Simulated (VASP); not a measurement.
# SnSe2 in VASP: notebook, part 2 of 2

VASP 6.6.1. The steps go on from the part before.

## Step 4: Single point, PBE (strain +2.0%)

The input, INCAR:

```
PREC = Accurate
ENCUT = 520
EDIFF = 1E-6
ISMEAR = -1
SIGMA = 0.02
LREAL = False
LASPH = True
NELM = 80
ALGO = Normal
ISIF = 2
LWAVE = False
LCHARG = True
LDIPOL = True
IDIPOL = 3
DIPOL = 0.5 0.5 0.299
GGA = PE
LELF = True
LVHAR = True
LVACPOTAV = True
NBANDS = 20
```

The input, KPOINTS:

```
regular mesh
0
Gamma
  12 12 1
```

The input, POSCAR:

```
SnSe2
1.0
    3.9118971866      0.0000000000      0.0000000000
   -1.9559485933      3.3878023406      0.0000000000
    0.0000000000      0.0000000000     30.0650267632
Sn Se
1 2
Direct
    0.0000000000      0.0000000000      0.2993511388
    0.3333333333      0.6666666667      0.3508675379
    0.6666666667      0.3333333333      0.2478347397
```

Potentials or basis: VASP PAW PBE potentials, release 64 (Sn_d, Se).

Run with:

```sh
> cat potpaw_PBE.64/Sn_d/POTCAR potpaw_PBE.64/Se/POTCAR > POTCAR
> mpirun -np 1 vasp_std > vasp.out
```

OUTCAR:

```text
PREC = Accurate
   ENCUT = 520
   EDIFF = 1E-6
   ISMEAR = -1
   LREAL = False
   LASPH = True
   NELM = 80
   ISIF = 2
   GGA = PE

 ion  position               nearest neighbor table
   1  0.000  0.000  0.299-   2 2.74   3 2.74   3 2.74   2 2.74   3 2.74   2 2.74
   2  0.333  0.667  0.351-   1 2.74   1 2.74   1 2.74
   3  0.667  0.333  0.248-   1 2.74   1 2.74   1 2.74

  LATTYP: Found a hexagonal cell.
 ALAT       =     3.9118971866
 C/A-ratio  =     7.6855360274

  Lattice vectors:

 A1 = (   3.9118971866,   0.0000000000,   0.0000000000)
 A2 = (  -1.9559485933,   3.3878023406,   0.0000000000)
 A3 = (   0.0000000000,   0.0000000000,  30.0650267632)

Analysis of symmetry for initial positions (statically):
=====================================================================
 Subroutine PRICEL returns:
 Original cell was already a primitive cell.

 Routine SETGRP: Setting up the symmetry group for a
 hexagonal supercell.

 Subroutine GETGRP returns: Found 12 space group operations
 (whereof  6 operations were pure point group operations)
 out of a pool of 24 trial point group operations.

The static configuration has the point symmetry C_3v.
 The point group associated with its full space group is D_3d.

Analysis of symmetry for dynamics (positions and initial velocities):
=====================================================================
 Subroutine PRICEL returns:
 Original cell was already a primitive cell.

 Routine SETGRP: Setting up the symmetry group for a
 hexagonal supercell.

 Subroutine GETGRP returns: Found 12 space group operations
 (whereof  6 operations were pure point group operations)
 out of a pool of 24 trial point group operations.

The dynamic configuration has the point symmetry C_3v.
 The point group associated with its full space group is D_3d.

 Subroutine INISYM returns: Found 12 space group operations
[... 113 lines left out ...]
     AMIX_MAG =   1.60;   BMIX_MAG =  1.00
  volume/ion in A,a.u.               =     132.81       896.28
  Fermi-wavevector in a.u.,A,eV,Ry     =   0.659088  1.245496  5.910335  0.434397
  Thomas-Fermi vector in A             =   1.731114
   LORBIT       =      0    0 simple, 1 ext, 2 COOP (PROOUT), +10 PAW based schemes
   GGA     = PE    functional components
   LHFCALC =     F    Hartree Fock is set to
   AEXX    =    0.0000 exact exchange contribution
   IVDW    =     0    specifies the selected vdW correction
   LEPSILON=     F    determine dielectric tensor
   LRPA    =     F    only Hartree local field effects (RPA)
 non-spin polarized calculation
  energy-cutoff  :      520.00
  volume of cell :      398.44
 maximum number of plane-waves:     10833
 NGX is ok and might be reduce to    30
   NGX = 15   NGY = 15   NGZ =111

 dipolmoment           0.000000      0.000000     -0.000001 electrons x Angstroem

 number of electron      26.0000011 magnetization

 dipolmoment           0.000000      0.000000      0.000007 electrons x Angstroem

 Free energy of the ion-electron system (eV)
  ---------------------------------------------------
  ext. energy  EPLUGINS =         0.00000000
  ---------------------------------------------------
  free energy    TOTEN  =       -11.84701805 eV

  energy without entropy =      -11.84701805  energy(sigma->0) =      -11.84701805

 E-fermi :  -3.8013     XC(G=0):  -2.2410

 val. band max:       -4.2393303927   @ k =   0.1667   0.0000   0.0000
 cond. band min:      -3.3285681189   @ k =   0.5000   0.0000   0.0000
 fundamental gap:      0.9107622738
 Fermi energy:        -3.8012510702

 k-point     1 :       0.0000    0.0000    0.0000
  band No.  band energies     occupation
      1     -25.2649      2.00000
      2     -25.2649      2.00000
      3     -25.2392      2.00000
      4     -25.2275      2.00000
      5     -25.2275      2.00000
      6     -17.4731      2.00000
[... 426 lines left out ...]
     19       4.3642      0.00000
     20       4.3642      0.00000

------------------------ aborting loop because EDIFF is reached ----------------------------------------

  FORCE on cell =-STRESS in cart. coord.  units (eV):
  Direction    XX          YY          ZZ          XY          YZ          ZX
  --------------------------------------------------------------------------------------
  -------------------------------------------------------------------------------------
  Total       -0.2412570     -0.2412570      0.9110208      0.0000000      0.0000000      0.0000000
  in kB       -0.9701155     -0.9701155      3.6632942      0.0000000      0.0000000      0.0000000
  external PRESSURE =       0.5743544 kB  Pullay stress =       0.0000000 kB

 VOLUME and BASIS-vectors are now :
 -----------------------------------------------------------------------------
  energy-cutoff  :      520.00
  volume of cell :      398.44
      direct lattice vectors                 reciprocal lattice vectors
     3.911897187  0.000000000  0.000000000     0.255630440  0.147588303  0.000000000
    -1.955948593  3.387802341  0.000000000     0.000000000  0.295176607  0.000000000
     0.000000000  0.000000000 30.065026763     0.000000000  0.000000000  0.033261238

 POSITION                                       TOTAL-FORCE (eV/Angst)
 -----------------------------------------------------------------------------------
      0.00000      0.00000      9.00000         0.000000     -0.000000     -0.000000
     -0.00000      2.25853     10.54884        -0.000000     -0.000000      0.297879
      1.95595      1.12927      7.45116         0.000000      0.000000     -0.297879
 -----------------------------------------------------------------------------------
    total drift:                               -0.000000     -0.000000      0.000117

  FREE ENERGIE OF THE ION-ELECTRON SYSTEM (eV)
  ---------------------------------------------------
  free  energy   TOTEN  =       -11.8470180492 eV

  energy  without entropy=      -11.8470180492  energy(sigma->0) =      -11.84701805

 vacuum level on the upper side and lower side of the slab         1.969         1.969
```

stdout:

```text
POSCAR found type information on POSCAR SnSe
 POSCAR found :  2 types and       3 ions
 scaLAPACK will be used
 LDA part: xc-table for (Slater+PW92), standard interpolation
 POSCAR, INCAR and KPOINTS ok, starting setup
 FFT: planning ... GRIDC
 FFT: planning ... GRID_SOFT
 FFT: planning ... GRID
 WAVECAR not read
 entering main loop
 -----------------------------------------------------------------------------
|                                                                             |
|           W    W    AA    RRRRR   N    N  II  N    N   GGGG   !!!           |
|           W    W   A  A   R    R  NN   N  II  NN   N  G    G  !!!           |
|           W    W  A    A  R    R  N N  N  II  N N  N  G       !!!           |
|           W WW W  AAAAAA  RRRRR   N  N N  II  N  N N  G  GGG   !            |
|           WW  WW  A    A  R   R   N   NN  II  N   NN  G    G                |
|           W    W  A    A  R    R  N    N  II  N    N   GGGG   !!!           |
|                                                                             |
|     Did not find any points to average over, which means that no vacuum     |
|     field-free region was found. Please increase the size of  your cell     |
|     in the dimension of the dipole correction to obtain accurate            |
|     workfunction values.                                                    |
|                                                                             |
 -----------------------------------------------------------------------------
```

It took 5.1 min on 1 thread of Intel Xeon Platinum 8259CL at 2.50GHz (Skylake/Cascade Lake), shared host; peak memory 0.55 GiB.

Results:

* Free energy: -11.8470 eV
* Largest force: 0.298 eV/Å
* Band gap on the k mesh: 0.91 eV (least direct gap 1.16 eV)

Forces in eV/Å, atoms in the order of the input:
```
Sn   0.000  0.000  0.000
Se   0.000  0.000  0.298
Se   0.000  0.000 -0.298
```

Caveat: the cell differs from its parent crystal (strain +2.0%); spin-orbit coupling is left out, which moves the levels of the heavy elements.

## Step 5: Single point, PBE (strain +3.0%)

The input, INCAR:

```
SYSTEM = SnSe2
ALGO     = Normal         ! electronic algorithm
DIPOL    = 0.5 0.5 0.299
EDIFF    = 1E-6           ! SCF threshold, eV
ENCUT    = 520            ! plane-wave cutoff, eV
GGA      = PE             ! functional
IDIPOL   = 3            
ISIF     = 2              ! what is computed and relaxed
ISMEAR   = -1             ! smearing method
LASPH    = .TRUE.         ! aspherical terms in the spheres
LCHARG   = .FALSE.        ! write CHGCAR
LDIPOL   = .TRUE.       
LREAL    = .FALSE.        ! projectors in reciprocal space
LWAVE    = .FALSE.        ! write WAVECAR
NBANDS   = 20             ! bands
NELM     = 60             ! most SCF steps
PREC     = Accurate       ! precision mode
SIGMA    = 0.02           ! smearing width, eV
```

The input, KPOINTS:

```
k-points
0
G
  12 12 1
  0 0 0
```

The input, POSCAR:

```
SnSe2
1.0
    3.9502491198      0.0000000000      0.0000000000
   -1.9751245599      3.4210160890      0.0000000000
    0.0000000000      0.0000000000     30.0650267632
Sn Se
1 2
Direct
    0.0000000000      0.0000000000      0.2993511388
    0.3333333333      0.6666666667      0.3504234630
    0.6666666667      0.3333333333      0.2482788146
```

Run with:

```sh
> cat potpaw_PBE.64/Sn_d/POTCAR potpaw_PBE.64/Se/POTCAR > POTCAR
> mpirun -np 1 vasp_std > vasp.out
```

It took 4 min on 1 thread of Intel Xeon Platinum 8259CL at 2.50GHz (Skylake/Cascade Lake), shared host; peak memory 0.54 GiB.

The run converged. Its results:

| Quantity | Value |
| --- | --- |
| Free energy | -11.8294 eV |
| Largest force | 0.292 eV/Å |
| Band gap on the k mesh | 0.94 eV (least direct gap 1.16 eV) |

Forces on the atoms (eV/Å):
```
Sn   0.000  0.000  0.000
Se   0.000  0.000  0.292
Se   0.000  0.000 -0.292
```

Levels at points of the mesh, in eV from the valence-band top:
```
           k point  band 11  band 12  band 13  band 14  band 15  band 16
(0.00, 0.00, 0.00)    -0.53    -0.14    -0.14     1.38     2.90     4.50
(0.50, 0.00, 0.00)    -1.87    -0.37    -0.22     0.94     4.17     5.92
```

Caveat: the cell differs from its parent crystal (strain +3.0%); spin-orbit coupling is left out, which moves the levels of the heavy elements.

## Step 6: The runs side by side

```tsv
cell	gap on the mesh (eV)	largest force (eV/Å)
a = 3.835, b = 3.835, c = 30.065 Å, angles 90.0, 90.0, 120.0°, 3 atoms, atomic positions A	0.85	0.32
a = 3.874, b = 3.874, c = 30.065 Å, angles 90.0, 90.0, 120.0°, 3 atoms, atomic positions A	0.88	0.31
a = 3.912, b = 3.912, c = 30.065 Å, angles 90.0, 90.0, 120.0°, 3 atoms, atomic positions B	0.91	0.30
a = 3.950, b = 3.950, c = 30.065 Å, angles 90.0, 90.0, 120.0°, 3 atoms, atomic positions C	0.94	0.29
```

Alike in all rows: task single point; level PBE; potentials or basis VASP PAW PBE potentials, release 64 (Sn_d, Se); no spin polarisation; k mesh 12 × 12 × 1; cutoff (eV) 520; smearing fermi-dirac 0.02 eV.

Caveats: spin-orbit coupling is left out, which moves the levels of the heavy elements.

Total energies depend on the potentials used, so only differences within one code and one set of settings carry meaning.
